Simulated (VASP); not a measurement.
# As in VASP: single point with revPBE+D3(BJ)

Aim: the single point of As with revPBE+D3(BJ).

Everything below comes from runs of VASP 6.6.1. Logs are shortened: lines on timing, memory, paths and dates and some standing lists are left out, and cuts for length are marked.

**1. The cell of the first run**

The cell holds a sheet with vacuum, 2 atoms: a = 3.565 Å, b = 3.565 Å, c = 26.600 Å, α = 90.00°, β = 90.00°, γ = 120.00°.

**2. Single point, revPBE+D3(BJ)**

INCAR reads:

```
ALGO = Normal
DIPOL = 0.5 0.5 0.289
EDIFF = 1E-6
ENCUT = 400
GGA = RE
GGA_COMPAT = False
IDIPOL = 3
ISIF = 2
ISMEAR = 0
IVDW = 12
LASPH = True
LCHARG = False
LDIPOL = True
LREAL = False
LWAVE = False
NBANDS = 12
NELM = 120
NELMDL = -8
PREC = Accurate
SIGMA = 0.03
```

KPOINTS reads:

```
k-points
0
Gamma
  12 12 1
```

POSCAR reads:

```
As
1.0
    3.5650563891      0.0000000000      0.0000000000
   -1.7825281945      3.0874293989      0.0000000000
    0.0000000000      0.0000000000     26.6000000028
As
2
Direct
    0.3333333333      0.6666666667      0.2630698106
    0.6666666667      0.3333333333      0.3158775577
```

Potentials or basis: VASP PAW PBE potentials, release 64 (As).

Run with:

```console
> cat potpaw_PBE.64/As/POTCAR > POTCAR
> mpirun -np 1 vasp_std > vasp.out
```

OUTCAR:

```text
EDIFF = 1E-6
   ENCUT = 400
   GGA = RE
   ISIF = 2
   ISMEAR = 0
   IVDW = 12
   LASPH = True
   LREAL = False
   NELM = 120
   NELMDL = -8
   PREC = Accurate
 IVDW          = 12

 ion  position               nearest neighbor table
   1  0.333  0.667  0.263-   2 2.49   2 2.49   2 2.49
   2  0.667  0.333  0.316-   1 2.49   1 2.49   1 2.49

  LATTYP: Found a hexagonal cell.
 ALAT       =     3.5650563891
 C/A-ratio  =     7.4613125571

  Lattice vectors:

 A1 = (   3.5650563891,   0.0000000000,   0.0000000000)
 A2 = (  -1.7825281945,   3.0874293989,   0.0000000000)
 A3 = (   0.0000000000,   0.0000000000,  26.6000000028)

Analysis of symmetry for initial positions (statically):
=====================================================================
 Subroutine PRICEL returns:
 Original cell was already a primitive cell.

 Routine SETGRP: Setting up the symmetry group for a
 hexagonal supercell.

 Subroutine GETGRP returns: Found 12 space group operations
 (whereof  6 operations were pure point group operations)
 out of a pool of 24 trial point group operations.

The static configuration has the point symmetry C_3v.
 The point group associated with its full space group is D_3d.

Analysis of symmetry for dynamics (positions and initial velocities):
=====================================================================
 Subroutine PRICEL returns:
 Original cell was already a primitive cell.

 Routine SETGRP: Setting up the symmetry group for a
 hexagonal supercell.

 Subroutine GETGRP returns: Found 12 space group operations
 (whereof  6 operations were pure point group operations)
 out of a pool of 24 trial point group operations.

The dynamic configuration has the point symmetry C_3v.
 The point group associated with its full space group is D_3d.

 Subroutine INISYM returns: Found 12 space group operations
 (whereof  6 operations are pure point group operations),
 and found     1 'primitive' translations

----------------------------------------------------------------------------------------

                                     Primitive cell

  volume of cell :     292.7825

  direct lattice vectors                    reciprocal lattice vectors
     3.565056389  0.000000000  0.000000000     0.280500472  0.161947023  0.000000000
    -1.782528194  3.087429399  0.000000000     0.000000000  0.323894046  0.000000000
     0.000000000  0.000000000 26.600000003     0.000000000  0.000000000  0.037593985

  length of vectors
[... 92 lines left out ...]
   EFERMI_NEDOS =   21; number of points for ismear=-14 and -15
   IALGO  =     38    algorithm
   IMIX   =      4    mixing-type and parameters
     AMIX     =   0.40;   BMIX     =  1.00
     AMIX_MAG =   1.60;   BMIX_MAG =  1.00
  volume/ion in A,a.u.               =     146.39       987.90
  Fermi-wavevector in a.u.,A,eV,Ry     =   0.531161  1.003749  3.838644  0.282132
  Thomas-Fermi vector in A             =   1.554058
   LORBIT       =      0    0 simple, 1 ext, 2 COOP (PROOUT), +10 PAW based schemes
   GGA     = RE    functional components
   LHFCALC =     F    Hartree Fock is set to
   AEXX    =    0.0000 exact exchange contribution
   IVDW    =    12    specifies the selected vdW correction
   LEPSILON=     F    determine dielectric tensor
   LRPA    =     F    only Hartree local field effects (RPA)
 non-spin polarized calculation
 Gauss-broadening in eV      SIGMA  =   0.03
  energy-cutoff  :      400.00
  volume of cell :      292.78
 maximum number of plane-waves:      5356
 NGX is ok and might be reduce to    24

 dipolmoment           0.000000      0.000000     -0.000005 electrons x Angstroem

 number of electron      10.0000000 magnetization

 dipolmoment           0.000000      0.000000      0.000002 electrons x Angstroem

 Free energy of the ion-electron system (eV)
  ---------------------------------------------------
  ext. energy  EPLUGINS =         0.00000000
  ---------------------------------------------------
  free energy    TOTEN  =        -8.82558039 eV

  energy without entropy =       -8.82558039  energy(sigma->0) =       -8.82558039

 E-fermi :  -3.5237     XC(G=0):  -1.9971

 val. band max:       -3.7083322828   @ k =   0.0000   0.0000   0.0000
 cond. band min:      -2.1494167473   @ k =   0.3333  -0.0000   0.0000
 fundamental gap:      1.5589155355
 Fermi energy:        -3.5236573590

 k-point     1 :       0.0000    0.0000    0.0000
  band No.  band energies     occupation
      1     -17.4118      2.00000
      2     -11.0281      2.00000
      3      -4.4523      2.00000
      4      -3.7083      2.00000
      5      -3.7083      2.00000
      6      -1.6022      0.00000
      7      -0.2030      0.00000
      8      -0.2030      0.00000
      9       0.9151      0.00000
     10       1.1311      0.00000
     11       1.5672      0.00000
     12       1.8681      0.00000
[... 256 lines left out ...]
 k-point    19 :       0.3333    0.3333    0.0000
  band No.  band energies     occupation
      1     -13.7484      2.00000
      2     -13.7484      2.00000
      3      -8.2479      2.00000
      4      -5.8449      2.00000
      5      -5.8449      2.00000
      6      -1.8452      0.00000
      7       0.8084      0.00000
      8       0.8084      0.00000
      9       4.3832      0.00000
     10       5.3078      0.00000
     11       5.3078      0.00000
     12       6.0430      0.00000

------------------------ aborting loop because EDIFF is reached ----------------------------------------

 vacuum level on the upper side and lower side of the slab       (xc-potential included)        -0.007        -0.007

 Edisp (eV)   -0.86650

 E8    (eV) :    -0.6226

  FORCE on cell =-STRESS in cart. coord.  units (eV):
  Direction    XX          YY          ZZ          XY          YZ          ZX
  --------------------------------------------------------------------------------------
  -------------------------------------------------------------------------------------
  Total       0.05981     0.05981     0.10434     0.00000     0.00000     0.00000
  in kB       0.32727     0.32727     0.57098     0.00000     0.00000     0.00000
  external pressure =        0.41 kB  Pullay stress =        0.00 kB

 VOLUME and BASIS-vectors are now :
 -----------------------------------------------------------------------------
  energy-cutoff  :      400.00
  volume of cell :      292.78
      direct lattice vectors                 reciprocal lattice vectors
     3.565056389  0.000000000  0.000000000     0.280500472  0.161947023  0.000000000
    -1.782528194  3.087429399  0.000000000     0.000000000  0.323894046  0.000000000
     0.000000000  0.000000000 26.600000003     0.000000000  0.000000000  0.037593985

 POSITION                                       TOTAL-FORCE (eV/Angst)
 -----------------------------------------------------------------------------------
     -0.00000      2.05829      6.99766        -0.000000      0.000000     -0.078822
      1.78253      1.02914      8.40234         0.000000     -0.000000      0.078822
 -----------------------------------------------------------------------------------
    total drift:                               -0.000000     -0.000000      0.000010

  FREE ENERGIE OF THE ION-ELECTRON SYSTEM (eV)
  ---------------------------------------------------
  free  energy   TOTEN  =        -9.6920796196 eV

  energy  without entropy=       -9.6920796196  energy(sigma->0) =       -9.69207962

 vacuum level on the upper side and lower side of the slab         1.429         1.429
```

Run time: 75 s. Hardware: 1 thread of Intel Xeon 8481C, shared host; peak memory 0.31 GiB.

Results:

* Free energy: -9.6921 eV
* Largest force: 0.079 eV/Å
* Band gap on the k mesh: 1.56 eV (least direct gap 2.11 eV)
* Dispersion energy per atom: -0.433 eV

Forces on the atoms (eV/Å):
```
As   0.000  0.000 -0.079
As   0.000  0.000  0.079
```

Levels at points of the mesh, in eV from the valence-band top:
```csv
k point,band 2,band 3,band 4,band 5,band 6,band 7,band 8,band 9
"(0.00, 0.00, 0.00)",-7.32,-0.74,0.00,0.00,2.11,3.51,3.51,4.62
"(0.50, 0.00, 0.00)",-9.22,-3.57,-1.95,-1.73,1.95,3.02,4.48,6.19
```

Caveat: the PAW data sets were made with another functional, which shifts forces and pressure a little.
